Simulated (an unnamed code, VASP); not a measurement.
## MgCd3O4 in VASP and in the unnamed code

```
Mg Cd O
1.0
     3.27053    0.00171    0.00642
     0.00221    4.68562    0.00011
     0.01324    0.00016    6.63666
Mg Cd O
1 3 4
Cartesian
  0.0006 0.0462 -0.0001
  1.6383 2.3516 1.6252
  0.0055 0.0028 3.3182
  1.6464 2.3519 5.0169
  0.0015 2.2870 -0.0003
  1.6367 -0.0043 1.4898
  0.0066 2.3437 3.3179
  1.6495 -0.0037 5.1554
```

Change from the starting cell: cell x1, atoms moved at random (sigma 0.1 Å) and cell strained at random (1.5 %), then relaxed without symmetry.

Alike in both runs: functional PBE; k mesh 6 × 6 × 4; occupations gaussian, width 0.2 eV; no spin polarisation.

The unnamed code relaxed the structure, and its values are those at the end. VASP's run is a single point on that final structure, the one shown.

|  | VASP | unnamed code |
| --- | --- | --- |
| version | VASP 6.6.1 | unnamed code |
| potentials or method | VASP PAW PBE potentials, release 64 (Mg_sv, Cd_sv_GW, O) | scalar-relativistic, plane waves, PAW |
| plane-wave cutoff (eV) | 840 | 420 |
| valence electrons in the cell | 94 | 94 |

|  | VASP | unnamed code | unnamed code less VASP |
| --- | --- | --- | --- |
| gap on the k mesh at the Fermi level (eV) | none | none | - |
| pressure (GPa) | -0.3 | -0.1 | +0.21 |
| rms of the force components (eV/Å) | 0.005 | 0.004 | -0.0016 |

A gap of «none» marks a metal or a gap that the smearing closes. With one functional, cell and mesh, what is left measures potentials, basis and numerics.

Run times:

- unnamed code: 56 s of wall time on 4 threads of an Arm Neoverse V1, started by `dft run input.yaml --threads 4 --pin off --max-ram 8192MiB --backend cpu --events-out ev --progress --plain --runs-dir out`.

Each run was timed once on a shared host, so it is rough. The unnamed code's time covers its whole relaxation, of 5 steps. The unnamed code was a development build. These times show the scale of the cost.
